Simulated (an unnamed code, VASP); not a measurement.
## Te: VASP beside the unnamed code

Contents of INCAR:

```
  PREC = Accurate
  ENCUT = 520
  EDIFF = 1E-6
  ISMEAR = 0
  SIGMA = 0.05
  LREAL = F
  LASPH = T
  NELM = 100
  ALGO = Normal
  ISIF = 2
  LWAVE = F
  LCHARG = T
  GGA = PE
  LELF = T
  LVHAR = T
  NBANDS = 16
```

File KPOINTS:

```
Automatic mesh
0
Gamma
  10 10 8
```

Contents of POSCAR:

```
Te
1.0
    4.5238022604      0.0000000000      0.0000000000
   -2.2619011302      3.9177276792      0.0000000000
    0.0000000000      0.0000000000      5.9483783223
Te
3
Direct
    0.2681958980      0.0000000000      0.8333333333
    0.0000000000      0.2681958980      0.1666666667
    0.7318041020      0.7318041020      0.5000000000
```

Input for the unnamed code:

```yaml
crystal:
  lattice:
    - [4.5238022367, 0.0, 0.0]
    - [-2.2619011184, 3.9177276587, 0.0]
    - [0.0, 0.0, 5.9483782958]
  atoms:
    - { symbol: Te, position: [0.2681959007, 0.0, 0.8333333333] }
    - { symbol: Te, position: [0.0, 0.2681959007, 0.1666666667] }
    - { symbol: Te, position: [0.7318040993, 0.7318040993, 0.5] }
basis:
  ecutwfc: 420
  ecutrho_ratio: 4
kpoints:
  mp_grid: { grid: [10, 10, 8] }
  band_path:
    path:
      - [[0.0, 0.0, 0.0], [0.5, 0.0, 0.0], [0.33333333, 0.33333333, 0.0], [0.0, 0.0, 0.0], [0.0, 0.0, 0.5], [0.5, 0.0, 0.5], [0.33333333, 0.33333333, 0.5], [0.0, 0.0, 0.5]]
      - [[0.5, 0.0, 0.5], [0.5, 0.0, 0.0]]
      - [[0.33333333, 0.33333333, 0.5], [0.33333333, 0.33333333, 0.0]]
    npoints: 14
hamiltonian:
  xc: pbe
scf:
  occupations: { method: gaussian, width: 0.05 }
output:
  forces: true
  stress: true
  eigenvalues: true
  populations: true
  dos: { projected: true, de: 0.02, nscf_kmesh: { grid: [15, 15, 12] } }
  bader: true
```

Alike in both runs: task single point; functional PBE; k mesh 10 × 10 × 8; occupations gaussian, width 0.05 eV; no spin polarisation.

|  | VASP | unnamed code |
| --- | --- | --- |
| version | VASP 6.6.1 | unnamed code |
| potentials or method | VASP PAW PBE potentials, release 64 (Te) | scalar-relativistic, plane waves, PAW |
| plane-wave cutoff (eV) | 520 | 420 |
| valence electrons in the cell | 18 | 48 |

|  | VASP | unnamed code | unnamed code less VASP |
| --- | --- | --- | --- |
| gap on the k mesh at the Fermi level (eV) | 0.53 | 0.53 | +0.003 |
| least direct gap on the mesh (eV) | 0.64 | 0.65 | +0.011 |
| pressure (GPa) | 0.0 | 0.0 | 0.00 |
| rms of the force components (eV/Å) | 0.003 | 0.002 | -0.0019 |

Atom by atom the forces differ by 0.005 eV/Å (rms over components). With one functional, cell and mesh, what is left measures potentials, basis and numerics. VASP's potentials hold 18 valence electrons a cell and the unnamed code's 48, so a difference there can come from the potentials and not from the codes.

Neither program's run includes spin-orbit coupling.
